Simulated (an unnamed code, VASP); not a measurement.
## KLiCl2: VASP beside the unnamed code

```xyz
4
Lattice="1.9060 1.1004 6.8180 -1.9060 1.1004 6.8180 0.0000 -2.2008 6.8180" Properties=species:S:1:pos:R:3 pbc="T T T"
Li    1.9060    1.1004    6.8180
K     0.0000    0.0000   10.2270
Cl    0.0000    0.0000    5.4408
Cl    0.0000    0.0000   15.0131
```

Change from the starting cell: biaxial_xy strain -4.2%.

Alike in both runs: task single point; functional PBE; k mesh 8 × 8 × 8; occupations fermi-dirac, width 0.02 eV; no spin polarisation.

|  | VASP | unnamed code |
| --- | --- | --- |
| version | VASP 6.6.1 | unnamed code |
| potentials or method | VASP PAW PBE potentials, release 64 (Li_sv, K_sv, Cl) | plane waves, PAW |
| plane-wave cutoff (eV) | 750 | 420 |
| valence electrons in the cell | 26 | 26 |

|  | VASP | unnamed code | unnamed code less VASP |
| --- | --- | --- | --- |
| gap on the k mesh at the Fermi level (eV) | 5.48 | 5.48 | 0.000 |
| pressure (GPa) | 3.2 | 3.2 | -0.04 |
| traceless stress, the component that is largest in VASP (GPa) | -0.57 | -0.60 | -0.030 |
| rms of the force components (eV/Å) | 0.018 | 0.011 | -0.0072 |

Atom by atom the forces differ by 0.007 eV/Å (rms over components).

Time and hardware:

|  | VASP | unnamed code |
| --- | --- | --- |
| wall time | not given | 2 s |
| run on | 1 core | 4 threads |
| processor | Intel Xeon Platinum 8488C (Sapphire Rapids) | not recorded |
| launch command | `mpirun -np 1 vasp_std > vasp.out` | `dft run input.yaml --threads 4 --pin off --max-ram 3686MiB --backend cpu --events-out ev --progress --plain --runs-dir out` |

Each run was timed once on a host shared with other jobs, which can slow it. A time includes anything else that the run computed. The unnamed code was a development build.
